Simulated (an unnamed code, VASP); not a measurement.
## NaHf3NbBi3 in VASP and in the unnamed code

```xyz
8
Lattice="3.3827 1.9530 4.8139 -3.3827 1.9530 4.8139 0.0000 -3.9059 4.8139" Properties=species:S:1:pos:R:3 pbc="T T T"
Na    0.0000    0.0000    0.0000
Hf    0.0000    1.9530    4.8139
Hf   -1.6913   -0.9765    4.8139
Hf    1.6913   -0.9765    4.8139
Nb    0.0000    0.0000    7.2209
Bi    0.0000   -1.9530    2.4070
Bi    1.6913    0.9765    2.4070
Bi   -1.6913    0.9765    2.4070
```

Alike in both runs: functional PBE; k mesh 6 × 6 × 6; occupations gaussian, width 0.1 eV; no spin polarisation.

The unnamed code relaxed the structure, and its values are those at the end. VASP's run is a single point on that final structure, the one shown.

```csv
,VASP,unnamed code
version,VASP 6.6.1,unnamed code
potentials or method,"VASP PAW PBE potentials, release 64 (Na_pv, Hf_pv, Nb_sv, Bi_d)","scalar-relativistic, plane waves, PAW"
plane-wave cutoff (eV),520,420
valence electrons in the cell,95,145
```

```csv
,VASP,unnamed code,unnamed code less VASP
gap on the k mesh at the Fermi level (eV),none,none,-
pressure (GPa),-0.3,0.0,+0.24
```

A gap of «none» marks a metal or a gap that the smearing closes. With one functional, cell and mesh, what is left measures potentials, basis and numerics. VASP's potentials hold 95 valence electrons a cell and the unnamed code's 145, so a difference there can come from the potentials and not from the codes.

Neither program's run includes spin-orbit coupling.

Time and hardware:

|  | VASP | unnamed code |
| --- | --- | --- |
| wall time | not given | 34 s |
| run on | 1 core | 3 threads |
| processor | AMD EPYC 7571 | Arm Neoverse V1 |
| launch command | `mpirun -np 1 vasp_std > vasp.out` | `dft run input.yaml --threads 3 --pin off --max-ram 7680MiB --backend cpu --events-out ev --progress --plain --runs-dir out` |

Each time is that of a single run on a shared host, so it is rough. The unnamed code's time covers its whole relaxation, of 2 steps. The unnamed code was a development build.
